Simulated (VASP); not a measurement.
# TePt2Se2 (P1) in VASP: single point with PBE

Aim: the single point of TePt2Se2 with PBE.

Program: VASP 6.6.1. These are calculated values, not measurements. Logs are shortened: lines on timing, memory, paths and dates and some standing lists are left out, and cuts for length are marked.

### Step 1. The cell of the first run

The typed cell holds 5 atoms: a = 3.765 Å, b = 3.765 Å, c = 9.007 Å, α = 77.94°, β = 102.06°, γ = 120.00°.

### Step 2. Single point, PBE

INCAR reads:

```
PREC = Accurate
ENCUT = 400
EDIFF = 1E-6
ISMEAR = -1
SIGMA = 0.05
LREAL = F
LASPH = T
NELM = 120
ALGO = Normal
ISIF = 2
LWAVE = F
LCHARG = F
GGA = PE
NBANDS = 27
GGA_COMPAT = F
```

KPOINTS reads:

```
Automatic mesh
0
Gamma
  4 4 2
```

POSCAR reads:

```
TePt2Se2
1.0
    3.7646060000      0.0000000000      0.0000000000
   -1.8823030000      3.2602450000      0.0000000000
   -1.8823030000      1.0867480000      8.7408730000
Pt Se Te
2 2 1
Direct
    0.4009346630      0.6056962282      0.1946255254
    0.5978959370      0.3937937548      0.8040897059
    0.2185474812      0.7912706021      0.6355263370
    0.7798632316      0.2110063645      0.3640205046
    0.0002456744     -0.0050331933      0.0008414491
```

Potentials or basis: VASP PAW PBE potentials, release 64 (Pt, Se, Te).

The run is started by

```bash
$ cat potpaw_PBE.64/Pt/POTCAR potpaw_PBE.64/Se/POTCAR potpaw_PBE.64/Te/POTCAR > POTCAR
$ mpirun -np 1 vasp_std > vasp.out
```

OUTCAR:

```text
PREC = Accurate
   ENCUT = 400
   EDIFF = 1E-6
   ISMEAR = -1
   LREAL = F
   LASPH = T
   NELM = 120
   ISIF = 2
   GGA = PE

 ion  position               nearest neighbor table
   1  0.401  0.606  0.195-   4 2.61   4 2.62   4 2.66   5 2.74   5 2.75   5 2.78
   2  0.598  0.394  0.804-   3 2.60   3 2.62   3 2.65   5 2.76   5 2.77   5 2.78
   3  0.219  0.791  0.636-   2 2.60   2 2.62   2 2.65
   4  0.780  0.211  0.364-   1 2.61   1 2.62   1 2.66
   5  0.000  0.995  0.001-   1 2.74   1 2.75   2 2.76   2 2.77   1 2.78   2 2.78

  LATTYP: Found a trigonal (rhomboedric) cell.
 ALAT       =     9.0070500171
 COS(alpha) =     0.9126537954

  Lattice vectors:

 A1 = (   0.0000000000,  -2.1734970000,   8.7408730000)
 A2 = (   1.8823030000,   1.0867480000,   8.7408730000)
 A3 = (  -1.8823030000,   1.0867480000,   8.7408730000)

Analysis of symmetry for initial positions (statically):
=====================================================================
 Subroutine PRICEL returns:
 Original cell was already a primitive cell.

 Routine SETGRP: Setting up the symmetry group for a
 trigonal (rhombohedral) supercell.

 Subroutine GETGRP returns: Found  1 space group operations
 (whereof  1 operations were pure point group operations)
 out of a pool of 12 trial point group operations.

The static configuration has the point symmetry C_1 .

Analysis of symmetry for dynamics (positions and initial velocities):
=====================================================================
 Subroutine PRICEL returns:
 Original cell was already a primitive cell.

 Routine SETGRP: Setting up the symmetry group for a
 trigonal (rhombohedral) supercell.

 Subroutine GETGRP returns: Found  1 space group operations
 (whereof  1 operations were pure point group operations)
 out of a pool of 12 trial point group operations.

The dynamic configuration has the point symmetry C_1 .

 Subroutine INISYM returns: Found  1 space group operations
 (whereof  1 operations are pure point group operations),
 and found     1 'primitive' translations

----------------------------------------------------------------------------------------

                                     Primitive cell

  volume of cell :     107.2814

  direct lattice vectors                    reciprocal lattice vectors
     3.764606000  0.000000000  0.000000000     0.265632048  0.153362707  0.038135022
    -1.882303000  3.260245000  0.000000000     0.000000000  0.306725415 -0.038135004
    -1.882303000  1.086748000  8.740873000     0.000000000  0.000000000  0.114405049

  length of vectors
     3.764606000  3.764606493  9.007049828     0.309087018  0.309086976  0.114405049

  position of ions in fractional coordinates (direct lattice)
     0.400934663  0.605696228  0.194625525
     0.597895937  0.393793755  0.804089706
     0.218547481  0.791270602  0.635526337
     0.779863232  0.211006365  0.364020505
     0.000245674  0.994966807  0.000841449

  ion indices of the primitive-cell ions
   primitive index   ion index
                 1           1
                 2           2
                 3           3
                 4           4
                 5           5

----------------------------------------------------------------------------------------

 KPOINTS: Automatic mesh

Automatic generation of k-mesh.
 Grid dimensions read from file:
 generate k-points for:    4    4    2

 Generating k-lattice:

  Cartesian coordinates                     Fractional coordinates (reciprocal lattice)
     0.066408012  0.038340677  0.009533756     0.250000000  0.000000000  0.000000000
     0.000000000  0.076681354 -0.009533751     0.000000000  0.250000000  0.000000000
     0.000000000  0.000000000  0.057202524     0.000000000  0.000000000  0.500000000

  Length of vectors
     0.077271754  0.077271744  0.057202524

  Shift w.r.t. Gamma in fractional coordinates (k-lattice)
     0.000000000  0.000000000  0.000000000

 -----------------------------------------------------------------------------
|                                                                             |
|           W    W    AA    RRRRR   N    N  II  N    N   GGGG   !!!           |
|           W    W   A  A   R    R  NN   N  II  NN   N  G    G  !!!           |
|           W    W  A    A  R    R  N N  N  II  N N  N  G       !!!           |
|           W WW W  AAAAAA  RRRRR   N  N N  II  N  N N  G  GGG   !            |
|           WW  WW  A    A  R   R   N   NN  II  N   NN  G    G                |
|           W    W  A    A  R    R  N    N  II  N    N   GGGG   !!!           |
|                                                                             |
|     Your reciprocal lattice and k-lattice belong to different lattice       |
|     classes:                                                                |
|                                                                             |
|        The reciprocal lattice is rhombohedral (trigonal),                   |
|        whereas your k-lattice is base-centered monoclinic.                  |
|                                                                             |
|     Results are often still useful ...                                      |
|                                                                             |
 -----------------------------------------------------------------------------

 WARNING: IBZKPT: internal override: KBLOWUP is changed to .FALSE.
      ... skipping the blow-up phase ...

 Subroutine IBZKPT returns following result:
 ===========================================

 Found     20 irreducible k-points:

 Following reciprocal coordinates:
            Coordinates               Weight
  0.000000  0.000000  0.000000      1.000000
  0.250000  0.000000  0.000000      2.000000
  0.500000  0.000000  0.000000      1.000000
  0.000000  0.250000  0.000000      2.000000
  0.250000  0.250000 -0.000000      2.000000
  0.500000  0.250000  0.000000      2.000000
[... 12 lines left out ...]
  0.250000  0.500000  0.500000      2.000000
  0.500000  0.500000  0.500000      1.000000
   k-points           NKPTS =     20   k-points in BZ     NKDIM =     20   number of bands    NBANDS=     27
   number of dos      NEDOS =    301   number of ions     NIONS =      5
   total plane-waves  NPLWV =  47040
   dimension x,y,z NGX =    28 NGY =   28 NGZ =   60
   dimension x,y,z NGXF=    56 NGYF=   56 NGZF=  120
   ions per type =               2   2   1
   NGX,Y,Z   is equivalent  to a cutoff of  12.36, 12.36, 11.07 a.u.
   NGXF,Y,Z  is equivalent  to a cutoff of  24.73, 24.73, 22.15 a.u.
 SYSTEM =  unknown system
   PREC   = accura    normal or accurate (medium, high low for compatibility)
   ISTART =      0    job   : 0-new  1-cont  2-samecut
   ICHARG =      2    charge: 1-file 2-atom 10-const
   ISPIN  =      1    spin polarized calculation?
   LNONCOLLINEAR =      F non collinear calculations
   LSORBIT =      F    spin-orbit coupling
   LASPH  =      T    aspherical Exc in radial PAW
   ENCUT  =  400.0 eV  29.40 Ry    5.42 a.u.   6.14  6.14 14.69*2*pi/ulx,y,z
   NELM   =    120;   NELMIN=  2; NELMDL= -5     # of ELM steps
   EDIFF  = 0.1E-05   stopping-criterion for ELM
   LREAL  =      F    real-space projection
   EDIFFG = 0.1E-04   stopping-criterion for IOM
   NSW    =      0    number of steps for IOM
   IBRION =     -1    ionic relax: 0-MD 1-quasi-New 2-CG
   NFREE  =      0    steps in history (QN), initial steepest desc. (CG)
   ISIF   =      2    stress and relaxation
   ISYM   =      2    0-nonsym 1-usesym 2-fastsym
   POTIM  = 0.5000    time-step for ionic-motion
   TEBEG  =    0.0;   TEEND  =   0.0 temperature during run
   PSTRESS=    0.0 pullay stress
   NELECT =      38.0000    total number of electrons
   NUPDOWN=      -1.0000    fix difference up-down
   EMIN   =  10.00;   EMAX   =-10.00  energy-range for DOS
   EFERMI =   0.00;   METHOD = LEGACY
   ISMEAR =    -1;   SIGMA  =   0.05  broadening in eV -4-tet -1-fermi 0-gaus
   EFERMI_NEDOS =   21; number of points for ismear=-14 and -15
   IALGO  =     38    algorithm
   IMIX   =      4    mixing-type and parameters
     AMIX     =   0.40;   BMIX     =  1.00
     AMIX_MAG =   1.60;   BMIX_MAG =  1.00
  volume/ion in A,a.u.               =      21.46       144.79
  Fermi-wavevector in a.u.,A,eV,Ry     =   1.158318  2.188904 18.254947  1.341701
  Thomas-Fermi vector in A             =   2.294921
   LORBIT       =      0    0 simple, 1 ext, 2 COOP (PROOUT), +10 PAW based schemes
   GGA     = PE    functional components
   LHFCALC =     F    Hartree Fock is set to
   AEXX    =    0.0000 exact exchange contribution
   IVDW    =     0    specifies the selected vdW correction
   LEPSILON=     F    determine dielectric tensor
   LRPA    =     F    only Hartree local field effects (RPA)
 non-spin polarized calculation
  energy-cutoff  :      400.00
  volume of cell :      107.28
 maximum number of plane-waves:      1964
 NGX is ok and might be reduce to    28

 number of electron      37.9999999 magnetization

 Free energy of the ion-electron system (eV)
  ---------------------------------------------------
  ext. energy  EPLUGINS =         0.00000000
  ---------------------------------------------------
  free energy    TOTEN  =       -23.21271681 eV

  energy without entropy =      -23.19539599  energy(sigma->0) =      -23.20405640

 E-fermi :   6.8754     XC(G=0): -10.7825

 val. band max:        6.8728415627   @ k =   0.2500   0.0000   0.5000
 cond. band min:       7.0309884806   @ k =   0.0000   0.0000   0.0000
 fundamental gap:      0.1581469179
 Fermi energy:         6.8754101529

 k-point     1 :       0.0000    0.0000    0.0000
  band No.  band energies     occupation
      1      -7.5020      2.00000
      2      -6.2788      2.00000
      3      -5.8434      2.00000
      4       0.8275      2.00000
      5       1.7017      2.00000
      6       2.1379      2.00000
[... 19 lines left out ...]
     26      13.6016      0.00000
     27      13.6073      0.00000
[... 541 lines left out ...]
 k-point    20 :       0.5000    0.5000    0.5000
  band No.  band energies     occupation
      1      -6.2959      2.00000
      2      -5.8883      2.00000
      3      -4.8344      2.00000
      4       0.0098      2.00000
      5       1.4029      2.00000
      6       1.5516      2.00000
[... 19 lines left out ...]
     26      13.1582      0.00000
     27      13.6250      0.00000

------------------------ aborting loop because EDIFF is reached ----------------------------------------

  FORCE on cell =-STRESS in cart. coord.  units (eV):
  Direction    XX          YY          ZZ          XY          YZ          ZX
  --------------------------------------------------------------------------------------
  -------------------------------------------------------------------------------------
  Total       -0.8465107     -0.5593018     -3.5431039      0.2397357      0.2835791     -0.4073702
  in kB      -12.6420774     -8.3528024    -52.9139146      3.5802948      4.2350669     -6.0838052
  external PRESSURE =     -24.6362648 kB  Pullay stress =       0.0000000 kB

 VOLUME and BASIS-vectors are now :
 -----------------------------------------------------------------------------
  energy-cutoff  :      400.00
  volume of cell :      107.28
      direct lattice vectors                 reciprocal lattice vectors
     3.764606000  0.000000000  0.000000000     0.265632048  0.153362707  0.038135022
    -1.882303000  3.260245000  0.000000000     0.000000000  0.306725415 -0.038135004
    -1.882303000  1.086748000  8.740873000     0.000000000  0.000000000  0.114405049

 POSITION                                       TOTAL-FORCE (eV/Angst)
 -----------------------------------------------------------------------------------
      0.00291      2.18623      1.70120        -0.109640     -0.140490      1.289968
     -0.00394      2.15771      7.02845         0.129366      0.106972     -1.211544
     -1.86292      3.27039      5.55505        -0.062991     -0.086353      0.615084
      1.85350      1.08353      3.18186         0.089228      0.054035     -0.608073
     -1.87349      3.24475      0.00735        -0.045963      0.065836     -0.085434
 -----------------------------------------------------------------------------------
    total drift:                               -0.000021      0.000060     -0.000146

  FREE ENERGIE OF THE ION-ELECTRON SYSTEM (eV)
  ---------------------------------------------------
  free  energy   TOTEN  =       -23.2127168075 eV

  energy  without entropy=      -23.1953959905  energy(sigma->0) =      -23.20405640
```

Run time: 45 s. Hardware: 1 thread of Intel Xeon 8481C, shared host; peak memory 0.22 GiB.

What came out:

```
Free energy            : -23.2127 eV
Pressure               : -2.5 GPa
Largest force          : 1.302 eV/Å
Band gap on the k mesh : zero (bands 19 and 20 overlap by 1.12 eV)
```

Forces on the atoms (eV/Å):
```
Pt  -0.110 -0.140  1.290
Pt   0.129  0.107 -1.212
Se  -0.063 -0.086  0.615
Se   0.089  0.054 -0.608
Te  -0.046  0.066 -0.085
```

Stress tensor (GPa, compression positive):
```
-1.26  0.36 -0.61
 0.36 -0.84  0.42
-0.61  0.42 -5.29
```

Caveat: the k points lie up to 0.49 Å⁻¹ apart, too coarse for converged energies and pressures of a metal; spin-orbit coupling is left out, which moves the levels of the heavy elements; forces of over 1 eV/Å act on the atoms, so gaps and moduli don't describe the material at rest.

The gap in the log of VASP goes by the Fermi energy; the results here count the filled bands.